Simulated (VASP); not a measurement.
# CdSe (P2_1) in VASP: single point with r2SCAN

Aim: the single point of CdSe with r2SCAN.

All numbers are computed with VASP 6.6.1; they aren't measurements. Logs are shortened: lines on timing, memory, paths and dates and some standing lists are left out, and cuts for length are marked.

### 1 The cell of the first run

It takes space group P2_1 (No. 4, monoclinic). The conventional cell has a = 4.303 Å, b = 7.077 Å, c = 4.341 Å, α = 90.00°, β = 119.14°, γ = 90.00°. Cd (site symmetry 1) has 4 Se at 2.65 to 2.66 Å within 3.5 Å. Se (site symmetry 1) has 4 Cd at 2.65 to 2.66 Å within 3.5 Å.

### 2 Single point, r2SCAN (shear xy strain -2.0%)

POSCAR reads:

```
CdSe
1.0
    4.3407236660     -0.0434072366      0.0000000000
   -2.2079536027      3.7808805839      0.0000000000
    0.0000000000      0.0000000000      7.0766459791
Cd Se
2 2
Direct
    0.3321115734      0.6665256187     -0.0004631248
    0.6678884266      0.3334743813      0.4995368752
    0.3395684902      0.6669046341      0.3754631248
    0.6604315098      0.3330953659      0.8754631248
```

INCAR.step1 reads:

```
SYSTEM = CdSe
PREC = Accurate
ENCUT = 520
ISMEAR = 0
SIGMA = 0.01
LREAL = .FALSE.
LASPH = .TRUE.
NELM = 60
NBANDS = 26
GGA = PE
ALGO = Normal
EDIFF = 1E-4
LWAVE = .TRUE.
LCHARG = .FALSE.
```

INCAR.step2 reads:

```
SYSTEM = CdSe
PREC = Accurate
ENCUT = 520
EDIFF = 1E-6
ISMEAR = 0
SIGMA = 0.01
LREAL = .FALSE.
LASPH = .TRUE.
NELM = 60
ALGO = Normal
ISIF = 2
LWAVE = .FALSE.
LCHARG = .FALSE.
METAGGA = R2SCAN
LMIXTAU = .TRUE.
NBANDS = 26
ISTART = 1
```

KPOINTS reads:

```
regular mesh
0
G
  12 12 4
  0 0 0
```

Potentials or basis: VASP PAW PBE potentials, release 64 (Cd, Se).

On the command line:

```console
> cat potpaw_PBE.64/Cd/POTCAR potpaw_PBE.64/Se/POTCAR > POTCAR
> cp INCAR.step1 INCAR
> mpirun -np 1 vasp_std > vasp.out
> cp INCAR.step2 INCAR
> mpirun -np 1 vasp_std > vasp.out
```

OUTCAR:

```text
SYSTEM = CdSe
   PREC = Accurate
   ENCUT = 520
   EDIFF = 1E-6
   ISMEAR = 0
   LREAL = .FALSE.
   LASPH = .TRUE.
   NELM = 60
   ISIF = 2
   METAGGA = R2SCAN
   ISTART = 1

 ion  position               nearest neighbor table
   1  0.332  0.667  1.000-   4 2.65   4 2.66   4 2.66   3 2.66
   2  0.668  0.333  0.500-   3 2.65   3 2.66   3 2.66   4 2.66
   3  0.340  0.667  0.375-   2 2.65   2 2.66   2 2.66   1 2.66
   4  0.660  0.333  0.875-   1 2.65   1 2.66   1 2.66   2 2.66

  LATTYP: Found a simple monoclinic cell.
 ALAT       =     4.3031866291
 B/A-ratio  =     1.6445129131
 C/A-ratio  =     1.0087735139
 COS(beta)  =    -0.4869160342

  Lattice vectors:

 A1 = (   2.1327700633,   3.7374733473,   0.0000000000)
 A2 = (   0.0000000000,   0.0000000000,  -7.0766459791)
 A3 = (  -4.3407236660,   0.0434072366,   0.0000000000)

Analysis of symmetry for initial positions (statically):
=====================================================================
 Subroutine PRICEL returns:
 Original cell was already a primitive cell.

 Routine SETGRP: Setting up the symmetry group for a
 simple monoclinic supercell.

 Subroutine GETGRP returns: Found  2 space group operations
 (whereof  1 operations were pure point group operations)
 out of a pool of  4 trial point group operations.

The static configuration has the point symmetry C_1 .
 The point group associated with its full space group is C_2 .

Analysis of symmetry for dynamics (positions and initial velocities):
=====================================================================
 Subroutine PRICEL returns:
 Original cell was already a primitive cell.

 Routine SETGRP: Setting up the symmetry group for a
 simple monoclinic supercell.

 Subroutine GETGRP returns: Found  2 space group operations
 (whereof  1 operations were pure point group operations)
 out of a pool of  4 trial point group operations.

The dynamic configuration has the point symmetry C_1 .
 The point group associated with its full space group is C_2 .

 Subroutine INISYM returns: Found  2 space group operations
 (whereof  1 operations are pure point group operations),
 and found     1 'primitive' translations

----------------------------------------------------------------------------------------

                                     Primitive cell

  volume of cell :     115.4620

  direct lattice vectors                    reciprocal lattice vectors
     4.340723666 -0.043407237  0.000000000     0.231729584  0.135325134  0.000000000
    -2.207953603  3.780880584  0.000000000     0.002660423  0.266042280  0.000000000
     0.000000000  0.000000000  7.076645979     0.000000000  0.000000000  0.141309881

  length of vectors
     4.340940697  4.378369229  7.076645979     0.268349570  0.266055582  0.141309881

  position of ions in fractional coordinates (direct lattice)
     0.332111573  0.666525619  0.999536875
     0.667888427  0.333474381  0.499536875
     0.339568490  0.666904634  0.375463125
     0.660431510  0.333095366  0.875463125

  ion indices of the primitive-cell ions
   primitive index   ion index
                 1           1
                 2           2
                 3           3
                 4           4

----------------------------------------------------------------------------------------

 KPOINTS: regular mesh

Automatic generation of k-mesh.
 Grid dimensions read from file:
 generate k-points for:   12   12    4

 Generating k-lattice:

  Cartesian coordinates                     Fractional coordinates (reciprocal lattice)
     0.019310799  0.011277094  0.000000000     0.083333333  0.000000000  0.000000000
     0.000221702  0.022170190  0.000000000     0.000000000  0.083333333  0.000000000
     0.000000000  0.000000000  0.035327470     0.000000000  0.000000000  0.250000000

  Length of vectors
     0.022362464  0.022171298  0.035327470

  Shift w.r.t. Gamma in fractional coordinates (k-lattice)
     0.000000000  0.000000000  0.000000000

 Subroutine IBZKPT returns following result:
 ===========================================

 Found    222 irreducible k-points:

 Following reciprocal coordinates:
            Coordinates               Weight
  0.000000  0.000000  0.000000      1.000000
  0.083333  0.000000  0.000000      2.000000
  0.166667  0.000000  0.000000      2.000000
  0.250000  0.000000  0.000000      2.000000
  0.333333  0.000000  0.000000      2.000000
  0.416667  0.000000  0.000000      2.000000
[... 16 lines left out ...]
  0.250000  0.166667  0.000000      2.000000
  0.333333  0.166667  0.000000      2.000000
 [... further k-points ...]
   k-points           NKPTS =    222   k-points in BZ     NKDIM =    222   number of bands    NBANDS=     26
   number of dos      NEDOS =    301   number of ions     NIONS =      4
   total plane-waves  NPLWV =  62208
   dimension x,y,z NGX =    32 NGY =   36 NGZ =   54
   dimension x,y,z NGXF=    64 NGYF=   72 NGZF=  108
   ions per type =               2   2
   NGX,Y,Z   is equivalent  to a cutoff of  12.26, 13.67, 12.69 a.u.
   NGXF,Y,Z  is equivalent  to a cutoff of  24.51, 27.34, 25.37 a.u.
 SYSTEM =  CdSe
   PREC   = accura    normal or accurate (medium, high low for compatibility)
   ISTART =      1    job   : 0-new  1-cont  2-samecut
   ICHARG =      0    charge: 1-file 2-atom 10-const
   ISPIN  =      1    spin polarized calculation?
   LNONCOLLINEAR =      F non collinear calculations
   LSORBIT =      F    spin-orbit coupling
   LASPH  =      T    aspherical Exc in radial PAW
   ENCUT  =  520.0 eV  38.22 Ry    6.18 a.u.   8.07  8.14 13.16*2*pi/ulx,y,z
   NELM   =     60;   NELMIN=  2; NELMDL=  0     # of ELM steps
   EDIFF  = 0.1E-05   stopping-criterion for ELM
   LREAL  =      F    real-space projection
   EDIFFG = 0.1E-04   stopping-criterion for IOM
   NSW    =      0    number of steps for IOM
   IBRION =     -1    ionic relax: 0-MD 1-quasi-New 2-CG
   NFREE  =      0    steps in history (QN), initial steepest desc. (CG)
   ISIF   =      2    stress and relaxation
   ISYM   =      2    0-nonsym 1-usesym 2-fastsym
   POTIM  = 0.5000    time-step for ionic-motion
   TEBEG  =    0.0;   TEEND  =   0.0 temperature during run
   PSTRESS=    0.0 pullay stress
   NELECT =      36.0000    total number of electrons
   NUPDOWN=      -1.0000    fix difference up-down
   EMIN   =  10.00;   EMAX   =-10.00  energy-range for DOS
   EFERMI =   0.00;   METHOD = LEGACY
   ISMEAR =     0;   SIGMA  =   0.01  broadening in eV -4-tet -1-fermi 0-gaus
   EFERMI_NEDOS =   21; number of points for ismear=-14 and -15
   IALGO  =     38    algorithm
   IMIX   =      4    mixing-type and parameters
     AMIX     =   0.40;   BMIX     =  1.00
     AMIX_MAG =   1.60;   BMIX_MAG =  1.00
  volume/ion in A,a.u.               =      28.87       194.79
  Fermi-wavevector in a.u.,A,eV,Ry     =   1.110101  2.097788 16.766804  1.232325
  Thomas-Fermi vector in A             =   2.246649
   LORBIT       =      0    0 simple, 1 ext, 2 COOP (PROOUT), +10 PAW based schemes
   METAGGA = R2SCAN    functional components
   LHFCALC =     F    Hartree Fock is set to
   AEXX    =    0.0000 exact exchange contribution
   IVDW    =     0    specifies the selected vdW correction
   LEPSILON=     F    determine dielectric tensor
   LRPA    =     F    only Hartree local field effects (RPA)
 non-spin polarized calculation
 Gauss-broadening in eV      SIGMA  =   0.01
  energy-cutoff  :      520.00
  volume of cell :      115.46
 maximum number of plane-waves:      3130
   NGX = 17   NGY = 17   NGZ = 27

 number of electron      36.0000009 magnetization

 Free energy of the ion-electron system (eV)
  ---------------------------------------------------
  ext. energy  EPLUGINS =         0.00000000
  ---------------------------------------------------
  free energy    TOTEN  =       -71.83090200 eV

  energy without entropy =      -71.83090200  energy(sigma->0) =      -71.83090200

 E-fermi :   0.5790     XC(G=0):  -9.2974

 val. band max:        0.4773746931   @ k =   0.0000   0.0000   0.0000
 cond. band min:       1.5353800023   @ k =   0.0000   0.0000   0.0000
 fundamental gap:      1.0580053092
 Fermi energy:         0.5789828068

 k-point     1 :       0.0000    0.0000    0.0000
  band No.  band energies     occupation
      1     -12.4345      2.00000
      2     -12.0720      2.00000
      3      -7.6320      2.00000
      4      -7.6287      2.00000
      5      -7.6228      2.00000
      6      -7.5611      2.00000
[... 18 lines left out ...]
     25       8.0123      0.00000
     26       8.5003      0.00000

 k-point     2 :       0.0833    0.0000    0.0000
  band No.  band energies     occupation
      1     -12.4131      2.00000
      2     -12.0620      2.00000
      3      -7.6257      2.00000
      4      -7.6203      2.00000
      5      -7.6061      2.00000
      6      -7.5500      2.00000
[... 18 lines left out ...]
     25       8.1518      0.00000
     26       8.3614      0.00000

 k-point     3 :       0.1667    0.0000    0.0000
  band No.  band energies     occupation
      1     -12.3537      2.00000
      2     -12.0354      2.00000
      3      -7.6065      2.00000
      4      -7.5996      2.00000
      5      -7.5576      2.00000
      6      -7.5197      2.00000
[... 18 lines left out ...]
     25       8.0626      0.00000
     26       8.6111      0.00000

 k-point     4 :       0.2500    0.0000    0.0000
  band No.  band energies     occupation
      1     -12.2692      2.00000
      2     -12.0017      2.00000
      3      -7.5823      2.00000
      4      -7.5747      2.00000
      5      -7.4954      2.00000
      6      -7.4794      2.00000
[... 18 lines left out ...]
     25       8.4087      0.00000
     26       8.9597      0.00000

 k-point     5 :       0.3333    0.0000    0.0000
  band No.  band energies     occupation
      1     -12.1787      2.00000
      2     -11.9731      2.00000
      3      -7.5615      2.00000
      4      -7.5544      2.00000
      5      -7.4490      2.00000
      6      -7.4399      2.00000
[... 18 lines left out ...]
     25       8.8028      0.00000
     26       9.2362      0.00000

 k-point     6 :       0.4167    0.0000    0.0000
  band No.  band energies     occupation
      1     -12.1051      2.00000
      2     -11.9591      2.00000
      3      -7.5491      2.00000
      4      -7.5429      2.00000
      5      -7.4125      2.00000
      6      -7.4122      2.00000
[... 427 lines left out ...]
 k-point    21 :       0.0833    0.1667    0.0000
  band No.  band energies     occupation
      1     -12.3013      2.00000
      2     -12.0142      2.00000
      3      -7.5903      2.00000
      4      -7.5831      2.00000
      5      -7.5189      2.00000
      6      -7.4982      2.00000
[... 18 lines left out ...]
     25       8.3904      0.00000
     26       8.8025      0.00000

 k-point    22 :       0.1667    0.1667    0.0000
  band No.  band energies     occupation
      1     -12.2254      2.00000
      2     -11.9871      2.00000
      3      -7.5689      2.00000
      4      -7.5637      2.00000
      5      -7.4729      2.00000
      6      -7.4712      2.00000
[... 18 lines left out ...]
     25       8.7919      0.00000
     26       8.9573      0.00000

 k-point    23 :       0.2500    0.1667    0.0000
  band No.  band energies     occupation
      1     -12.1441      2.00000
      2     -11.9658      2.00000
      3      -7.5590      2.00000
      4      -7.5367      2.00000
      5      -7.4432      2.00000
      6      -7.4333      2.00000
[... 18 lines left out ...]
     25       8.6848      0.00000
     26       9.3149      0.00000

 k-point    24 :       0.3333    0.1667    0.0000
  band No.  band energies     occupation
      1     -12.0767      2.00000
      2     -11.9588      2.00000
      3      -7.5552      2.00000
      4      -7.5171      2.00000
      5      -7.4189      2.00000
      6      -7.4071      2.00000
[... 18 lines left out ...]
     25       8.8501      0.00000
     26       9.4052      0.00000

 [... further k-points ...]

------------------------ aborting loop because EDIFF is reached ----------------------------------------

  FORCE on cell =-STRESS in cart. coord.  units (eV):
  Direction    XX          YY          ZZ          XY          YZ          ZX
  --------------------------------------------------------------------------------------
  -------------------------------------------------------------------------------------
  Total        0.1552026      0.1685059      0.1808737      0.2027557      0.0000000      0.0000000
  in kB        2.1536275      2.3382268      2.5098453      2.8134858      0.0000000      0.0000000
  external PRESSURE =       2.3338999 kB  Pullay stress =       0.0000000 kB

 VOLUME and BASIS-vectors are now :
 -----------------------------------------------------------------------------
  energy-cutoff  :      520.00
  volume of cell :      115.46
      direct lattice vectors                 reciprocal lattice vectors
     4.340723666 -0.043407237  0.000000000     0.231729584  0.135325134  0.000000000
    -2.207953603  3.780880584  0.000000000     0.002660423  0.266042280  0.000000000
     0.000000000  0.000000000  7.076645979     0.000000000  0.000000000  0.141309881

 POSITION                                       TOTAL-FORCE (eV/Angst)
 -----------------------------------------------------------------------------------
     -0.03005      2.50564      7.07337         0.000065      0.000256     -0.000481
      2.16282      1.23184      3.53505        -0.000065     -0.000256     -0.000481
      0.00148      2.50675      2.65702         0.000506      0.000094      0.000481
      2.13129      1.23073      6.19534        -0.000506     -0.000094      0.000481
 -----------------------------------------------------------------------------------
    total drift:                               -0.000000      0.000000     -0.002972

  FREE ENERGIE OF THE ION-ELECTRON SYSTEM (eV)
  ---------------------------------------------------
  free  energy   TOTEN  =       -71.8309019993 eV

  energy  without entropy=      -71.8309019993  energy(sigma->0) =      -71.83090200
```

Wall time 43 min (1 thread of Oxide Virtual Turin-like, shared host); peak memory 0.65 GiB.

Results:

- Free energy: -71.8309 eV
- Pressure: 0.2 GPa
- Band gap on the k mesh: 1.06 eV

Stress tensor (GPa, compression positive):
```
0.22 0.28 0.00
0.28 0.23 0.00
0.00 0.00 0.25
```

Levels at points of the mesh, in eV from the valence-band top:
```
           k point  band 16  band 17  band 18  band 19  band 20  band 21
(0.00, 0.00, 0.00)    -0.08    -0.07     0.00     1.06     2.60     6.26
(0.50, 0.00, 0.00)    -1.91    -1.28    -0.82     3.49     3.56     4.98
(0.00, 0.50, 0.00)    -1.84    -1.32    -0.76     3.59     3.67     5.06
(0.50, 0.50, 0.00)    -1.76    -1.35    -0.71     3.69     3.79     5.14
(0.00, 0.00, 0.50)    -0.47    -0.37    -0.37     2.74     2.74     6.23
(0.50, 0.00, 0.50)    -1.41    -1.35    -1.35     3.27     3.27     5.19
(0.00, 0.50, 0.50)    -1.36    -1.32    -1.32     3.29     3.29     5.23
(0.50, 0.50, 0.50)    -1.35    -1.27    -1.27     3.32     3.32     5.28
```

Caveat: the cell differs from its parent crystal (shear xy strain -2.0%); the PAW data sets were made with another functional, which shifts forces and pressure a little. A k mesh can miss the band edges.
